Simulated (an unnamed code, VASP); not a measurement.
# Two plane-wave programs on PtS2

File INCAR:

```
PREC     = Accurate       # precision mode
ENCUT    = 520            # plane-wave cutoff, eV
EDIFF    = 1E-6           # SCF threshold, eV
ISMEAR   = 0              # smearing method
SIGMA    = 0.1            # smearing width, eV
LREAL    = False          # projectors in reciprocal space
LASPH    = True           # aspherical terms in the spheres
NELM     = 80             # most SCF steps
ALGO     = Normal         # electronic algorithm
ISIF     = 2              # what is computed and relaxed
LWAVE    = False          # write WAVECAR
LCHARG   = False          # write CHGCAR
GGA      = PE             # functional
NBANDS   = 18             # bands
```

Contents of KPOINTS:

```
regular mesh
0
Gamma
  6 6 4
```

Contents of POSCAR:

```
PtS2
1.0
    3.5431995200      0.0000000000      0.0000000000
   -1.7715997600      3.0685007900      0.0000000000
    0.0000000000      0.0000000000      5.0387997600
Pt S
1 2
Direct
    0.0000000000      0.0000000000      0.0000000000
    0.3333333300      0.6666666700      0.2500000000
    0.6666666700      0.3333333300      0.7500000000
```

Input for the unnamed code:

```yaml
crystal:
  lattice:
    - [3.54319952, 0.0, 0.0]
    - [-1.77159976, 3.06850079, 0.0]
    - [0.0, 0.0, 5.03879976]
  atoms:
    - { symbol: Pt, position: [0.0, 0.0, 0.0] }
    - { symbol: S, position: [0.33333333, 0.66666667, 0.25] }
    - { symbol: S, position: [0.66666667, 0.33333333, 0.75] }
basis:
  ecutwfc: 420
kpoints:
  mp_grid: { grid: [6, 6, 4] }
hamiltonian:
  xc: pbe
scf:
  occupations: { method: gaussian, width: 0.1 }
  lower_state_search: "off"
output:
  forces: true
  stress: true
  eigenvalues: true
```

Alike in both runs: task single point; functional PBE; k mesh 6 × 6 × 4; occupations gaussian, width 0.1 eV; no spin polarisation.

|  | VASP | unnamed code |
| --- | --- | --- |
| version | VASP 6.6.1 | unnamed code |
| potentials or method | VASP PAW PBE potentials, release 64 (Pt, S) | scalar-relativistic, plane waves, PAW |
| plane-wave cutoff (eV) | 520 | 420 |
| valence electrons in the cell | 22 | 30 |

|  | VASP | unnamed code | unnamed code less VASP |
| --- | --- | --- | --- |
| gap on the k mesh at the Fermi level (eV) | 0.56 | 0.56 | -0.002 |
| least direct gap on the mesh (eV) | 1.31 | 1.31 | -0.005 |
| pressure (GPa) | 2.0 | 2.4 | +0.45 |
| traceless stress, the component that is largest in VASP (GPa) | -1.70 | -1.83 | -0.128 |
| rms of the force components (eV/Å) | 0.176 | 0.157 | -0.0187 |

Atom by atom the forces differ by 0.019 eV/Å (rms over components). VASP's potentials hold 22 valence electrons a cell and the unnamed code's 30, so a difference there can come from the potentials and not from the codes.

Spin-orbit coupling is off throughout.

Cost of the runs:

|  | unnamed code | VASP |
| --- | --- | --- |
| wall time | 1.5 s | not given |
| run on | 1 thread | 1 core |
| processor | Arm Neoverse V2 | AMD EPYC 9R45 (Zen 5) |
| launch command | `dft run input.yaml --threads 1 --pin off --max-ram 2560MiB --backend cpu --events-out ev --progress --plain --runs-dir out` | `mpirun -np 1 vasp_std > vasp.out` |

Each run was timed once on a host shared with other jobs, which can slow it. A run may also have computed things that aren't shown. The unnamed code was a development build. These times show the scale of the cost.
